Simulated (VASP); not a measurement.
# NiO (Fm-3m) in VASP: further runs

Runs on NiO. Level: PBE. Tasks: single point.

Program: VASP 6.6.1. These are calculated values, not measurements. Logs are shortened: lines on timing, memory, paths and dates and some standing lists are left out, and cuts for length are marked.

**Experimental background.**

From “Local correlations, non-local screening, multiplets, and band formation in NiO”, 2012, arxiv:1210.6675, for a bulk crystal of NiO: band gap 4.3 eV.

The runs below are set against these values where they give the same quantity.

### 1 The cell of the first run

Symmetry: Fm-3m, No. 225, cubic system. Conventional cell: a = 4.103 Å, b = 4.103 Å, c = 4.103 Å, α = 90.00°, β = 90.00°, γ = 90.00°. Within 2.7 Å of Ni (site symmetry m-3m) lie 6 O at 2.05 Å. O (site symmetry m-3m) has 6 Ni at 2.05 Å within 2.7 Å.

### 2 Single point, PBE (volume scaled by 0.960)

INCAR reads:

```
PREC = Accurate
ENCUT = 520
EDIFF = 1E-6
ISMEAR = 0
SIGMA = 0.05
LREAL = False
LASPH = True
NELM = 80
ALGO = Normal
ISIF = 2
LWAVE = False
LCHARG = False
GGA = PE
NBANDS = 15
```

KPOINTS reads:

```
regular mesh
0
Gamma
  14 14 14
```

POSCAR reads:

```
NiO
1.0
    0.0000000000      2.0515235726      2.0515235726
    2.0515235726      0.0000000000      2.0515235726
    2.0515235726      2.0515235726      0.0000000000
Ni O
1 1
Direct
    0.0000000000      0.0000000000      0.0000000000
    0.5000000000      0.5000000000      0.5000000000
```

Potentials or basis: VASP PAW PBE potentials, release 64 (Ni, O).

The run is started by

```console
$ cat potpaw_PBE.64/Ni/POTCAR potpaw_PBE.64/O/POTCAR > POTCAR
$ mpirun -np 1 vasp_std > vasp.out
```

OUTCAR:

```text
PREC = Accurate
   ENCUT = 520
   EDIFF = 1E-6
   ISMEAR = 0
   LREAL = False
   LASPH = True
   NELM = 80
   ISIF = 2
   GGA = PE

 ion  position               nearest neighbor table
   1  0.000  0.000  0.000-   2 2.05   2 2.05   2 2.05   2 2.05   2 2.05   2 2.05
   2  0.500  0.500  0.500-   1 2.05   1 2.05   1 2.05   1 2.05   1 2.05   1 2.05

  LATTYP: Found a face centered cubic cell.
 ALAT       =     4.1030471452

  Lattice vectors:

 A1 = (   0.0000000000,   2.0515235726,   2.0515235726)
 A2 = (   2.0515235726,   0.0000000000,   2.0515235726)
 A3 = (   2.0515235726,   2.0515235726,   0.0000000000)

Analysis of symmetry for initial positions (statically):
=====================================================================
 Subroutine PRICEL returns:
 Original cell was already a primitive cell.

 Routine SETGRP: Setting up the symmetry group for a
 face centered cubic supercell.

 Subroutine GETGRP returns: Found 48 space group operations
 (whereof 48 operations were pure point group operations)
 out of a pool of 48 trial point group operations.

The static configuration has the point symmetry O_h .

Analysis of symmetry for dynamics (positions and initial velocities):
=====================================================================
 Subroutine PRICEL returns:
 Original cell was already a primitive cell.

 Routine SETGRP: Setting up the symmetry group for a
 face centered cubic supercell.

 Subroutine GETGRP returns: Found 48 space group operations
 (whereof 48 operations were pure point group operations)
 out of a pool of 48 trial point group operations.

The dynamic configuration has the point symmetry O_h .

 Subroutine INISYM returns: Found 48 space group operations
 (whereof 48 operations are pure point group operations),
 and found     1 'primitive' translations

----------------------------------------------------------------------------------------

                                     Primitive cell

  volume of cell :      17.2687

  direct lattice vectors                    reciprocal lattice vectors
     0.000000000  2.051523573  2.051523573    -0.243721304  0.243721304  0.243721304
     2.051523573  0.000000000  2.051523573     0.243721304 -0.243721304  0.243721304
     2.051523573  2.051523573  0.000000000     0.243721304  0.243721304 -0.243721304

  length of vectors
     2.901292460  2.901292460  2.901292460     0.422137681  0.422137681  0.422137681

  position of ions in fractional coordinates (direct lattice)
     0.000000000  0.000000000  0.000000000
     0.500000000  0.500000000  0.500000000

  ion indices of the primitive-cell ions
[... 88 lines left out ...]
   EMIN   =  10.00;   EMAX   =-10.00  energy-range for DOS
   EFERMI =   0.00;   METHOD = LEGACY
   ISMEAR =     0;   SIGMA  =   0.05  broadening in eV -4-tet -1-fermi 0-gaus
   EFERMI_NEDOS =   21; number of points for ismear=-14 and -15
   IALGO  =     38    algorithm
   IMIX   =      4    mixing-type and parameters
     AMIX     =   0.40;   BMIX     =  1.00
     AMIX_MAG =   1.60;   BMIX_MAG =  1.00
  volume/ion in A,a.u.               =       8.63        58.27
  Fermi-wavevector in a.u.,A,eV,Ry     =   1.595983  3.015971 34.656248  2.547162
  Thomas-Fermi vector in A             =   2.693817
   LORBIT       =      0    0 simple, 1 ext, 2 COOP (PROOUT), +10 PAW based schemes
   GGA     = PE    functional components
   LHFCALC =     F    Hartree Fock is set to
   AEXX    =    0.0000 exact exchange contribution
   IVDW    =     0    specifies the selected vdW correction
   LEPSILON=     F    determine dielectric tensor
   LRPA    =     F    only Hartree local field effects (RPA)
 non-spin polarized calculation
 Gauss-broadening in eV      SIGMA  =   0.05
  energy-cutoff  :      520.00
  volume of cell :       17.27
 maximum number of plane-waves:       487
 NGX is ok and might be reduce to    24
   NGX = 11   NGY = 11   NGZ = 11

 number of electron      15.9999990 magnetization

 Free energy of the ion-electron system (eV)
  ---------------------------------------------------
  ext. energy  EPLUGINS =         0.00000000
  ---------------------------------------------------
  free energy    TOTEN  =       -11.35852053 eV

  energy without entropy =      -11.35537285  energy(sigma->0) =      -11.35694669

 E-fermi :   8.6579     XC(G=0): -13.0012

 val. band max:        8.6480034920   @ k =  -0.4286   0.2857   0.0714
 cond. band min:       8.6662123663   @ k =  -0.3571   0.2857   0.1429
 fundamental gap:      0.0182088743
 Fermi energy:         8.6578881734

 k-point     1 :       0.0000    0.0000    0.0000
  band No.  band energies     occupation
      1     -12.2830      2.00000
      2       5.3517      2.00000
      3       5.3517      2.00000
      4       5.3517      2.00000
      5       6.6493      2.00000
      6       6.6493      2.00000
      7       6.6493      2.00000
      8       7.0138      2.00000
      9       7.0138      2.00000
     10      10.6150      0.00000
     11      26.6835      0.00000
     12      28.1871      0.00000
     13      28.1871      0.00000
     14      28.1871      0.00000
[... 401 lines left out ...]
      2       2.0039      2.00000
      3       3.7478      2.00000
      4       4.0141      2.00000
      5       6.5993      2.00000
      6       7.3199      2.00000
      7       7.6005      2.00000
      8       8.1314      2.00000
      9       8.8669      0.00000
     10      14.0747      0.00000
     11      21.6266      0.00000
     12      23.6760      0.00000
     13      25.5492      0.00000
     14      27.9586      0.00000
     15      33.6836      0.00000

 [... further k-points ...]

------------------------ aborting loop because EDIFF is reached ----------------------------------------

  FORCE on cell =-STRESS in cart. coord.  units (eV):
  Direction    XX          YY          ZZ          XY          YZ          ZX
  --------------------------------------------------------------------------------------
  -------------------------------------------------------------------------------------
  Total        1.0157023      1.0157023      1.0157023      0.0000000      0.0000000      0.0000000
  in kB       94.2361362     94.2361362     94.2361362      0.0000000      0.0000000      0.0000000
  external PRESSURE =      94.2361362 kB  Pullay stress =       0.0000000 kB

 VOLUME and BASIS-vectors are now :
 -----------------------------------------------------------------------------
  energy-cutoff  :      520.00
  volume of cell :       17.27
      direct lattice vectors                 reciprocal lattice vectors
     0.000000000  2.051523573  2.051523573    -0.243721304  0.243721304  0.243721304
     2.051523573  0.000000000  2.051523573     0.243721304 -0.243721304  0.243721304
     2.051523573  2.051523573  0.000000000     0.243721304  0.243721304 -0.243721304

 POSITION                                       TOTAL-FORCE (eV/Angst)
 -----------------------------------------------------------------------------------
      0.00000      0.00000      0.00000        -0.000000      0.000000     -0.000000
      2.05152      2.05152      2.05152         0.000000     -0.000000      0.000000
 -----------------------------------------------------------------------------------
    total drift:                                0.000000     -0.000000     -0.000000

  FREE ENERGIE OF THE ION-ELECTRON SYSTEM (eV)
  ---------------------------------------------------
  free  energy   TOTEN  =       -11.3585205324 eV

  energy  without entropy=      -11.3553728536  energy(sigma->0) =      -11.35694669
```

OSZICAR:

```text
N       E                     dE             d eps       ncg     rms          rms(c)
DAV:   1     0.799054930460E+02    0.79905E+02   -0.77443E+03  3263   0.139E+03
DAV:   2    -0.931233231820E+01   -0.89218E+02   -0.78747E+02  3463   0.266E+02
DAV:   3    -0.134703309246E+02   -0.41580E+01   -0.40414E+01  3638   0.616E+01
DAV:   4    -0.135068386020E+02   -0.36508E-01   -0.36491E-01  3788   0.562E+00
DAV:   5    -0.135076127632E+02   -0.77416E-03   -0.77416E-03  3785   0.833E-01    0.136E+01
DAV:   6    -0.126479204656E+02    0.85969E+00   -0.11228E+01  3272   0.675E+01    0.142E+01
DAV:   7    -0.114130850422E+02    0.12348E+01   -0.48125E+00  3295   0.556E+01    0.538E+00
DAV:   8    -0.113618683483E+02    0.51217E-01   -0.30897E-01  3948   0.103E+01    0.183E+00
DAV:   9    -0.113589460546E+02    0.29223E-02   -0.26817E-02  4075   0.238E+00    0.203E-01
DAV:  10    -0.113585971773E+02    0.34888E-03   -0.27610E-03  4012   0.116E+00    0.981E-02
DAV:  11    -0.113585225731E+02    0.74604E-04   -0.41339E-04  4714   0.352E-01    0.300E-02
DAV:  12    -0.113585202140E+02    0.23591E-05   -0.25920E-05  3823   0.672E-02    0.480E-03
DAV:  13    -0.113585205324E+02   -0.31844E-06   -0.96021E-07  2512   0.191E-02
   1 F= -.11358521E+02 E0= -.11356947E+02  d E =-.314768E-02
```

Wall time 19 s (1 thread of Intel Xeon Platinum 8259CL at 2.50GHz (Skylake/Cascade Lake), shared host); peak memory 0.15 GiB.

What came out:

```
Free energy            : -11.3585 eV
Pressure               : 9.4 GPa
Band gap on the k mesh : zero (band 8 reaches 10.07 eV, above the bottom of band 9 at 7.01 eV)
```

Levels at points of the mesh, in eV from the Fermi level:
```
           k point  band 4  band 5  band 6  band 7  band 8  band 9  band 10  band 11  band 12  band 13
(0.00, 0.00, 0.00)   -3.31   -2.01   -2.01   -2.01   -1.64   -1.64     1.96    18.03    19.53    19.53
(0.50, 0.00, 0.00)   -5.78   -1.10   -1.10   -0.69    1.41    1.41     5.79    10.60    14.56    14.56
(0.50, 0.50, 0.00)   -4.66   -3.08   -1.21   -0.81   -0.81   -0.58     6.78    10.93    12.72    17.37
```

Caveat: the cell differs from its parent crystal (volume scaled by 0.960); the run has no spin polarisation; semilocal functionals often make such compounds metallic where correlation or magnetic order opens a gap, which also shifts bond lengths. Spin polarisation is off, so any magnetic state and its effect on volume and gap are missing.

### 3 Single point, PBE (volume scaled by 0.980)

INCAR reads:

```
ALGO = Normal
EDIFF = 1E-7
ENCUT = 520
GGA = PE
ISIF = 2
ISMEAR = 0
LASPH = T
LCHARG = F
LREAL = F
LWAVE = F
NBANDS = 15
NELM = 80
PREC = Accurate
SIGMA = 0.05
```

KPOINTS reads:

```
k-points
0
Gamma
  14 14 14
```

POSCAR reads:

```
NiO
1.0
    0.0000000000      2.0656724582      2.0656724582
    2.0656724582      0.0000000000      2.0656724582
    2.0656724582      2.0656724582      0.0000000000
Ni O
1 1
Direct
    0.0000000000      0.0000000000      0.0000000000
    0.5000000000      0.5000000000      0.5000000000
```

Potentials or basis: VASP PAW PBE potentials, release 64 (Ni, O).

The run is started by

```console
$ cat potpaw_PBE.64/Ni/POTCAR potpaw_PBE.64/O/POTCAR > POTCAR
$ mpirun -np 1 vasp_std > vasp.out
```

Run time: 26 s. Hardware: 1 thread of Intel Xeon Platinum 8259CL at 2.50GHz (Skylake/Cascade Lake), shared host; peak memory 0.16 GiB.

Results (log left out):

| Item | Value |
| --- | --- |
| Free energy | -11.3745 eV |
| Pressure | 4.5 GPa |
| Band gap on the k mesh | zero (band 8 reaches 9.71 eV, above the bottom of band 9 at 6.75 eV) |

Levels at points of the mesh, in eV from the Fermi level:
| k point | band 5 | band 6 | band 7 | band 8 | band 9 | band 10 | band 11 | band 12 |
| --- | --- | --- | --- | --- | --- | --- | --- | --- |
| (0.00, 0.00, 0.00) | -1.93 | -1.93 | -1.93 | -1.58 | -1.58 | 1.85 | 17.98 | 19.38 |
| (0.50, 0.00, 0.00) | -1.06 | -1.06 | -0.67 | 1.38 | 1.38 | 5.76 | 10.41 | 14.44 |
| (0.50, 0.50, 0.00) | -2.97 | -1.17 | -0.78 | -0.78 | -0.59 | 6.66 | 10.80 | 12.64 |

Caveat: the cell differs from its parent crystal (volume scaled by 0.980); the run has no spin polarisation; semilocal functionals often make such compounds metallic where correlation or magnetic order opens a gap, which also shifts bond lengths.

### 4 Single point, PBE

This run uses another cell than the first one, of 8.97 Å³/atom, 1.038 times its volume.

INCAR reads:

```
  ALGO = Normal
  EDIFF = 1E-7
  ENCUT = 520
  GGA = PE
  ISIF = 2
  ISMEAR = 0
  LASPH = True
  LCHARG = False
  LREAL = False
  LWAVE = False
  NBANDS = 15
  NELM = 80
  PREC = Accurate
  SIGMA = 0.05
```

KPOINTS is that of step 3.

POSCAR reads:

```
NiO
1.0
    0.0000000000      2.0774384990      2.0774384990
    2.0774384990      0.0000000000      2.0774384990
    2.0774384990      2.0774384990      0.0000000000
Ni O
1 1
Direct
    0.0000000000      0.0000000000      0.0000000000
    0.5000000000      0.5000000000      0.5000000000
```

The run is started by

```console
$ cat potpaw_PBE.64/Ni/POTCAR potpaw_PBE.64/O/POTCAR > POTCAR
$ mpirun -np 1 vasp_std > vasp.out
```

It took 24 s on 1 thread of Intel Xeon Platinum 8259CL at 2.50GHz (Skylake/Cascade Lake), shared host; peak memory 0.16 GiB.

The run converged. Its results:

```yaml
Free_energy: -11.3799 eV
Pressure: 0.8 GPa
Band_gap_on_the_k_mesh: zero (band 8 reaches 9.42 eV, above the bottom of band 9 at 6.53 eV)
```

Levels at points of the mesh, in eV from the Fermi level:
| k point | band 4 | band 5 | band 6 | band 7 | band 8 | band 9 | band 10 | band 11 | band 12 | band 13 |
| --- | --- | --- | --- | --- | --- | --- | --- | --- | --- | --- |
| (0.00, 0.00, 0.00) | -3.14 | -1.87 | -1.87 | -1.87 | -1.54 | -1.54 | 1.76 | 17.93 | 19.26 | 19.26 |
| (0.50, 0.00, 0.00) | -5.49 | -1.02 | -1.02 | -0.65 | 1.35 | 1.35 | 5.73 | 10.25 | 14.34 | 14.34 |
| (0.50, 0.50, 0.00) | -4.43 | -2.87 | -1.13 | -0.75 | -0.75 | -0.59 | 6.56 | 10.69 | 12.58 | 16.95 |

Caveat: the run has no spin polarisation; semilocal functionals often make such compounds metallic where correlation or magnetic order opens a gap, which also shifts bond lengths.

### 5 Summary

| cell | gap on the mesh (eV) | pressure (GPa) |
| --- | --- | --- |
| a = 2.901 Å, angles 60.0°, 2 atoms | none | 9.4 |
| a = 2.921 Å, angles 60.0°, 2 atoms | none | 4.5 |
| a = 2.938 Å, angles 60.0°, 2 atoms | none | 0.8 |

Alike in all rows: task single point; level PBE; potentials or basis VASP PAW PBE potentials, release 64 (Ni, O); no spin polarisation; k mesh 14 × 14 × 14; cutoff (eV) 520; smearing gaussian 0.05 eV.

Caveats: the run has no spin polarisation; semilocal functionals often make such compounds metallic where correlation or magnetic order opens a gap, which also shifts bond lengths.

Total energies depend on the potentials used, so only differences within one code and one set of settings carry meaning.

### 6 Comparison with measurements

Step 4. Measured gap of NiO: 4.3 eV (quoted in “Local correlations, non-local screening, multiplets, and band formation in NiO”, 2012, arxiv:1210.6675). This calculation gives 0.00 eV (-4.30 eV). So large a miss can be the level of theory's own, or it may mean another phase, state or a wrong row. The value is that of PBE on a finite k mesh, which can miss the band edges, without temperature or zero-point motion. Semilocal functionals fall short of measured gaps as a rule.
